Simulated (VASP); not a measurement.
Input of a VASP 6.6.1 run:

The input INCAR:

```
SYSTEM = CmSi
  PREC = Accurate
  ENCUT = 520
  EDIFF = 1E-6
  ISMEAR = 0
  SIGMA = 0.05
  LREAL = .FALSE.
  LASPH = .TRUE.
  NELM = 150
  ALGO = Normal
  ISIF = 2
  LWAVE = .FALSE.
  LCHARG = .FALSE.
  ISPIN = 2
  MAGMOM = 7 0
  LORBIT = 11
  LMAXMIX = 6
  GGA = PS
  NBANDS = 22
```

KPOINTS

```
Automatic mesh
0
G
  6 6 6
  0 0 0
```

The input POSCAR:

```
CmSi
1.0
    0.0000000000      3.0219428167      3.0219428167
    3.0219428167      0.0000000000      3.0219428167
    3.0219428167      3.0219428167      0.0000000000
Cm Si
1 1
Direct
    0.5000000000      0.5000000000      0.5000000000
    0.0000000000      0.0000000000      0.0000000000
```

Potentials or basis: VASP PAW PBE potentials, release 64 (Cm, Si).

Command:

```bash
$ cat potpaw_PBE.64/Cm/POTCAR potpaw_PBE.64/Si/POTCAR > POTCAR
$ mpirun -np 1 vasp_std > vasp.out
```

Question: Estimate the site moments.

Answer: Cm +6.74; Si -0.05 μB.

Question: Estimate the pressure.

Answer: -7.4 GPa.

Caveat: the magnetic or orbital state may not be the lowest; the cell stands under tension; the PAW data sets were made with another functional, which shifts forces and pressure a little.

Cost: the PBEsol single point behind this (2 atoms in its input) took 37 s of wall time on one MPI rank of Intel Xeon 6975P-C (Granite Rapids). The host was shared with other jobs, which can slow a run.
